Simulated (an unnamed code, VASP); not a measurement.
## Be4Br3F2: VASP beside the unnamed code

```
Be Br F
1.0
     5.44300    0.00000    0.00000
    -2.72150    4.71378    0.00000
     0.00000    0.00000   10.70830
Be Br F
4 3 2
Direct
  0.33333 0.66667 0.64300
  0.66667 0.33333 0.64300
  0.66667 0.33333 0.35700
  0.33333 0.66667 0.35700
  0.50000 0.00000 0.00000
  0.00000 0.50000 0.00000
  0.50000 0.50000 0.00000
  0.33333 0.66667 0.50000
  0.66667 0.33333 0.50000
```

Alike in both runs: functional PBE; k mesh 12 × 12 × 4; occupations gaussian, width 0.1 eV; no spin polarisation.

The unnamed code relaxed the structure, and its values are those at the end. VASP's run is a single point on that final structure, the one shown.

```csv
,VASP,unnamed code
version,VASP 6.6.1,unnamed code
potentials or method,"VASP PAW PBE potentials, release 64 (Be, Br, F)","scalar-relativistic, plane waves, PAW"
plane-wave cutoff (eV),520,420
valence electrons in the cell,43,43
```

```tsv
	VASP	unnamed code	unnamed code less VASP
gap on the k mesh at the Fermi level (eV)	none	none	-
pressure (GPa)	0.0	0.0	+0.01
rms of the force components (eV/Å)	0.013	0.001	-0.0123
```

A gap of «none» marks a metal or a gap that the smearing closes. With one functional, cell and mesh, what is left measures potentials, basis and numerics.

Time and hardware:

- unnamed code: 10 min of wall time on 1 thread of an Arm Neoverse N1, started by `dft run input.yaml --threads 1 --pin off --max-ram 2560MiB --backend cpu --events-out ev --progress --plain --runs-dir out`.

Each time is that of a single run on a shared host, so it is rough. The unnamed code's time covers its whole relaxation, of 11 steps. The unnamed code was a development build.
